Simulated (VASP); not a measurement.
# ZrGa2S2 (P4mm) in VASP: further runs

The runs below take ZrGa2S2 through single point, relaxation of cell and atoms, with PBE.

Everything below comes from runs of VASP 6.6.1. Logs are shortened: lines on timing, memory, paths and dates and some standing lists are left out, and cuts for length are marked.

## (1) The cell of the first run

It takes space group P4mm (No. 99, tetragonal). Conventional cell: a = 4.556 Å, b = 4.556 Å, c = 5.419 Å, α = 90.00°, β = 90.00°, γ = 90.00°. Zr (site symmetry 4mm) has 4 S at 2.52 Å and 4 Ga at 3.02 Å within 3.3 Å. Within 3.3 Å of Ga (site symmetry 2mm) lie 2 S at 2.35 to 3.07 Å and 2 Zr at 3.02 Å and 4 Ga at 3.22 Å. S (site symmetry 2mm) has 2 Ga at 2.35 to 3.07 Å and 2 Zr at 2.52 Å and 4 S at 3.22 Å within 3.3 Å.

The cell was generated, and may not be a known phase.

## (2) Single point, PBE

INCAR

```
PREC = Accurate
ENCUT = 520
EDIFF = 1E-6
ISMEAR = 0
SIGMA = 0.1
LREAL = F
LASPH = T
NELM = 60
ALGO = Normal
ISIF = 2
LWAVE = F
LCHARG = F
GGA = PE
NBANDS = 33
```

KPOINTS

```
Automatic mesh
0
Gamma
  4 4 4
```

POSCAR

```
ZrGa2S2
1.0
    4.5561876046      0.0000000000      0.0000000000
    0.0000000000      4.5561876046      0.0000000000
    0.0000000000      0.0000000000      5.4191591784
Zr Ga S
1 2 2
Direct
    0.5000000000      0.5000000000      0.5511782505
    0.5000000000      0.0000000000      0.9171383037
    0.0000000000      0.5000000000      0.9171383037
    0.5000000000      0.0000000000      0.3510454161
    0.0000000000      0.5000000000      0.3510454161
```

Potentials or basis: VASP PAW PBE potentials, release 64 (Zr_sv, Ga_d, S).

Run with:

```
$ cat potpaw_PBE.64/Zr_sv/POTCAR potpaw_PBE.64/Ga_d/POTCAR potpaw_PBE.64/S/POTCAR > POTCAR
$ mpirun -np 1 vasp_std > vasp.out
```

OUTCAR:

```text
PREC = Accurate
   ENCUT = 520
   EDIFF = 1E-6
   ISMEAR = 0
   LREAL = F
   LASPH = T
   NELM = 60
   ISIF = 2
   GGA = PE

 ion  position               nearest neighbor table
   1  0.500  0.500  0.551-   4 2.52   5 2.52   4 2.52   5 2.52   2 3.02   2 3.02   3 3.02   3 3.02

   2  0.500  0.000  0.917-   4 2.35   1 3.02   1 3.02
   3  0.000  0.500  0.917-   5 2.35   1 3.02   1 3.02
   4  0.500  0.000  0.351-   2 2.35   1 2.52   1 2.52
   5  0.000  0.500  0.351-   3 2.35   1 2.52   1 2.52

  LATTYP: Found a simple tetragonal cell.
 ALAT       =     4.5561876046
 C/A-ratio  =     1.1894065058

  Lattice vectors:

 A1 = (   4.5561876046,   0.0000000000,   0.0000000000)
 A2 = (   0.0000000000,   4.5561876046,   0.0000000000)
 A3 = (   0.0000000000,   0.0000000000,   5.4191591784)

Analysis of symmetry for initial positions (statically):
=====================================================================
 Subroutine PRICEL returns:
 Original cell was already a primitive cell.

 Routine SETGRP: Setting up the symmetry group for a
 simple tetragonal supercell.

 Subroutine GETGRP returns: Found  8 space group operations
 (whereof  8 operations were pure point group operations)
 out of a pool of 16 trial point group operations.

The static configuration has the point symmetry C_4v.

Analysis of symmetry for dynamics (positions and initial velocities):
=====================================================================
 Subroutine PRICEL returns:
 Original cell was already a primitive cell.

 Routine SETGRP: Setting up the symmetry group for a
 simple tetragonal supercell.

 Subroutine GETGRP returns: Found  8 space group operations
 (whereof  8 operations were pure point group operations)
 out of a pool of 16 trial point group operations.

The dynamic configuration has the point symmetry C_4v.

 Subroutine INISYM returns: Found  8 space group operations
 (whereof  8 operations are pure point group operations),
 and found     1 'primitive' translations

----------------------------------------------------------------------------------------

                                     Primitive cell

  volume of cell :     112.4955

  direct lattice vectors                    reciprocal lattice vectors
     4.556187605  0.000000000  0.000000000     0.219481744  0.000000000  0.000000000
     0.000000000  4.556187605  0.000000000     0.000000000  0.219481744  0.000000000
     0.000000000  0.000000000  5.419159178     0.000000000  0.000000000  0.184530472

  length of vectors
     4.556187605  4.556187605  5.419159178     0.219481744  0.219481744  0.184530472

  position of ions in fractional coordinates (direct lattice)
     0.500000000  0.500000000  0.551178251
     0.500000000  0.000000000  0.917138304
     0.000000000  0.500000000  0.917138304
     0.500000000  0.000000000  0.351045416
     0.000000000  0.500000000  0.351045416

  ion indices of the primitive-cell ions
   primitive index   ion index
                 1           1
                 2           2
                 3           3
                 4           4
                 5           5

----------------------------------------------------------------------------------------

 KPOINTS: Automatic mesh

Automatic generation of k-mesh.
 Grid dimensions read from file:
 generate k-points for:    4    4    4

 Generating k-lattice:

  Cartesian coordinates                     Fractional coordinates (reciprocal lattice)
     0.054870436  0.000000000  0.000000000     0.250000000  0.000000000  0.000000000
     0.000000000  0.054870436  0.000000000     0.000000000  0.250000000  0.000000000
     0.000000000  0.000000000  0.046132618     0.000000000  0.000000000  0.250000000

  Length of vectors
     0.054870436  0.054870436  0.046132618

  Shift w.r.t. Gamma in fractional coordinates (k-lattice)
     0.000000000  0.000000000  0.000000000

 Subroutine IBZKPT returns following result:
 ===========================================

 Found     18 irreducible k-points:

 Following reciprocal coordinates:
            Coordinates               Weight
  0.000000  0.000000  0.000000      1.000000
  0.250000  0.000000  0.000000      4.000000
  0.500000  0.000000  0.000000      2.000000
  0.250000  0.250000  0.000000      4.000000
  0.500000  0.250000  0.000000      4.000000
  0.500000  0.500000  0.000000      1.000000
[... 10 lines left out ...]
  0.500000  0.250000  0.500000      4.000000
  0.500000  0.500000  0.500000      1.000000
   k-points           NKPTS =     18   k-points in BZ     NKDIM =     18   number of bands    NBANDS=     33
   number of dos      NEDOS =    301   number of ions     NIONS =      5
   total plane-waves  NPLWV =  51840
   dimension x,y,z NGX =    36 NGY =   36 NGZ =   40
   dimension x,y,z NGXF=    72 NGYF=   72 NGZF=   80
   ions per type =               1   2   2
   NGX,Y,Z   is equivalent  to a cutoff of  13.14, 13.14, 12.27 a.u.
   NGXF,Y,Z  is equivalent  to a cutoff of  26.27, 26.27, 24.54 a.u.
 SYSTEM =  unknown system
   PREC   = accura    normal or accurate (medium, high low for compatibility)
   ISTART =      0    job   : 0-new  1-cont  2-samecut
   ICHARG =      2    charge: 1-file 2-atom 10-const
   ISPIN  =      1    spin polarized calculation?
   LNONCOLLINEAR =      F non collinear calculations
   LSORBIT =      F    spin-orbit coupling
   LASPH  =      T    aspherical Exc in radial PAW
   ENCUT  =  520.0 eV  38.22 Ry    6.18 a.u.   8.47  8.47 10.08*2*pi/ulx,y,z
   NELM   =     60;   NELMIN=  2; NELMDL= -5     # of ELM steps
   EDIFF  = 0.1E-05   stopping-criterion for ELM
   LREAL  =      F    real-space projection
   EDIFFG = 0.1E-04   stopping-criterion for IOM
   NSW    =      0    number of steps for IOM
   IBRION =     -1    ionic relax: 0-MD 1-quasi-New 2-CG
   NFREE  =      0    steps in history (QN), initial steepest desc. (CG)
   ISIF   =      2    stress and relaxation
   ISYM   =      2    0-nonsym 1-usesym 2-fastsym
   POTIM  = 0.5000    time-step for ionic-motion
   TEBEG  =    0.0;   TEEND  =   0.0 temperature during run
   PSTRESS=    0.0 pullay stress
   NELECT =      50.0000    total number of electrons
   NUPDOWN=      -1.0000    fix difference up-down
   EMIN   =  10.00;   EMAX   =-10.00  energy-range for DOS
   EFERMI =   0.00;   METHOD = LEGACY
   ISMEAR =     0;   SIGMA  =   0.10  broadening in eV -4-tet -1-fermi 0-gaus
   EFERMI_NEDOS =   21; number of points for ismear=-14 and -15
   IALGO  =     38    algorithm
   IMIX   =      4    mixing-type and parameters
     AMIX     =   0.40;   BMIX     =  1.00
     AMIX_MAG =   1.60;   BMIX_MAG =  1.00
  volume/ion in A,a.u.               =      22.50       151.83
  Fermi-wavevector in a.u.,A,eV,Ry     =   1.249357  2.360942 21.237229  1.560892
  Thomas-Fermi vector in A             =   2.383401
   LORBIT       =      0    0 simple, 1 ext, 2 COOP (PROOUT), +10 PAW based schemes
   GGA     = PE    functional components
   LHFCALC =     F    Hartree Fock is set to
   AEXX    =    0.0000 exact exchange contribution
   IVDW    =     0    specifies the selected vdW correction
   LEPSILON=     F    determine dielectric tensor
   LRPA    =     F    only Hartree local field effects (RPA)
 non-spin polarized calculation
 Gauss-broadening in eV      SIGMA  =   0.10
  energy-cutoff  :      520.00
  volume of cell :      112.50
 maximum number of plane-waves:      3065
 NGX is ok and might be reduce to    36

 number of electron      50.0000005 magnetization

 Free energy of the ion-electron system (eV)
  ---------------------------------------------------
  ext. energy  EPLUGINS =         0.00000000
  ---------------------------------------------------
  free energy    TOTEN  =       -25.24565074 eV

  energy without entropy =      -25.23409036  energy(sigma->0) =      -25.23987055

 E-fermi :   5.1679     XC(G=0):  -9.8083

 val. band max:        5.1597245165   @ k =   0.2500   0.0000   0.2500
 cond. band min:       5.2492962077   @ k =   0.2500   0.0000   0.5000
 fundamental gap:      0.0895716911
 Fermi energy:         5.1678529736

 k-point     1 :       0.0000    0.0000    0.0000
  band No.  band energies     occupation
      1     -44.6102      2.00000
      2     -22.6752      2.00000
      3     -22.6561      2.00000
      4     -22.6561      2.00000
      5      -9.9769      2.00000
      6      -9.8569      2.00000
[... 25 lines left out ...]
     32       9.8098      0.00000
     33      10.7850      0.00000

 k-point     2 :       0.2500    0.0000    0.0000
  band No.  band energies     occupation
      1     -44.6099      2.00000
      2     -22.6770      2.00000
      3     -22.6697      2.00000
      4     -22.6554      2.00000
      5      -9.9487      2.00000
      6      -9.8668      2.00000
[... 25 lines left out ...]
     32      10.3176      0.00000
     33      10.9581      0.00000

 k-point     3 :       0.5000    0.0000    0.0000
  band No.  band energies     occupation
      1     -44.6095      2.00000
      2     -22.6912      2.00000
      3     -22.6709      2.00000
      4     -22.6548      2.00000
      5      -9.9083      2.00000
      6      -9.8904      2.00000
[... 25 lines left out ...]
     32       9.5810      0.00000
     33      10.9059      0.00000

 k-point     4 :       0.2500    0.2500    0.0000
  band No.  band energies     occupation
      1     -44.6095      2.00000
      2     -22.6772      2.00000
      3     -22.6729      2.00000
      4     -22.6667      2.00000
      5      -9.9292      2.00000
      6      -9.8736      2.00000
[... 25 lines left out ...]
     32      10.1284      0.00000
     33      10.2236      0.00000

 k-point     5 :       0.5000    0.2500    0.0000
  band No.  band energies     occupation
      1     -44.6092      2.00000
      2     -22.6904      2.00000
      3     -22.6745      2.00000
      4     -22.6665      2.00000
      5      -9.8999      2.00000
      6      -9.8917      2.00000
[... 388 lines left out ...]
 k-point    16 :       0.2500    0.2500    0.5000
  band No.  band energies     occupation
      1     -44.6095      2.00000
      2     -22.6777      2.00000
      3     -22.6726      2.00000
      4     -22.6674      2.00000
      5      -9.8666      2.00000
      6      -9.8238      2.00000
[... 25 lines left out ...]
     32       8.4765      0.00000
     33       9.6726      0.00000

 k-point    17 :       0.5000    0.2500    0.5000
  band No.  band energies     occupation
      1     -44.6092      2.00000
      2     -22.6900      2.00000
      3     -22.6748      2.00000
      4     -22.6673      2.00000
      5      -9.8469      2.00000
      6      -9.8458      2.00000
[... 25 lines left out ...]
     32       9.9549      0.00000
     33      10.0627      0.00000

 k-point    18 :       0.5000    0.5000    0.5000
  band No.  band energies     occupation
      1     -44.6089      2.00000
      2     -22.6892      2.00000
      3     -22.6892      2.00000
      4     -22.6677      2.00000
      5      -9.8501      2.00000
      6      -9.8501      2.00000
[... 25 lines left out ...]
     32      10.0335      0.00000
     33      10.0335      0.00000

------------------------ aborting loop because EDIFF is reached ----------------------------------------

  FORCE on cell =-STRESS in cart. coord.  units (eV):
  Direction    XX          YY          ZZ          XY          YZ          ZX
  --------------------------------------------------------------------------------------
  -------------------------------------------------------------------------------------
  Total       -0.0517133     -0.0517133     -0.0539914      0.0000000      0.0000000      0.0000000
  in kB       -0.7365086     -0.7365086     -0.7689539      0.0000000      0.0000000      0.0000000
  external PRESSURE =      -0.7473237 kB  Pullay stress =       0.0000000 kB

 VOLUME and BASIS-vectors are now :
 -----------------------------------------------------------------------------
  energy-cutoff  :      520.00
  volume of cell :      112.50
      direct lattice vectors                 reciprocal lattice vectors
     4.556187605  0.000000000  0.000000000     0.219481744  0.000000000  0.000000000
     0.000000000  4.556187605  0.000000000     0.000000000  0.219481744  0.000000000
     0.000000000  0.000000000  5.419159178     0.000000000  0.000000000  0.184530472

 POSITION                                       TOTAL-FORCE (eV/Angst)
 -----------------------------------------------------------------------------------
      2.27809      2.27809      2.98692         0.000000     -0.000000     -0.017485
      2.27809      0.00000      4.97012         0.000000     -0.000000     -0.009336
      0.00000      2.27809      4.97012         0.000000      0.000000     -0.009336
      2.27809      0.00000      1.90237         0.000000      0.000000      0.018079
      0.00000      2.27809      1.90237         0.000000      0.000000      0.018079
 -----------------------------------------------------------------------------------
    total drift:                                0.000000     -0.000000     -0.001654

  FREE ENERGIE OF THE ION-ELECTRON SYSTEM (eV)
  ---------------------------------------------------
  free  energy   TOTEN  =       -25.2456507358 eV

  energy  without entropy=      -25.2340903577  energy(sigma->0) =      -25.23987055
```

It took 42 s on 1 thread of AMD EPYC 9R45 (Zen 5), shared host; peak memory 0.21 GiB.

What came out:

```
Free energy            : -25.2457 eV
Pressure               : -0.1 GPa
Largest force          : 0.018 eV/Å
Band gap on the k mesh : zero (bands 25 and 26 overlap by 1.38 eV)
```

Forces on the atoms (eV/Å):
```
Zr   0.000  0.000 -0.017
Ga   0.000  0.000 -0.009
Ga   0.000  0.000 -0.009
S    0.000  0.000  0.018
S    0.000  0.000  0.018
```

(Part 1 of 3 ends here.)

The gap in the log of VASP goes by the Fermi energy; the results here count the filled bands.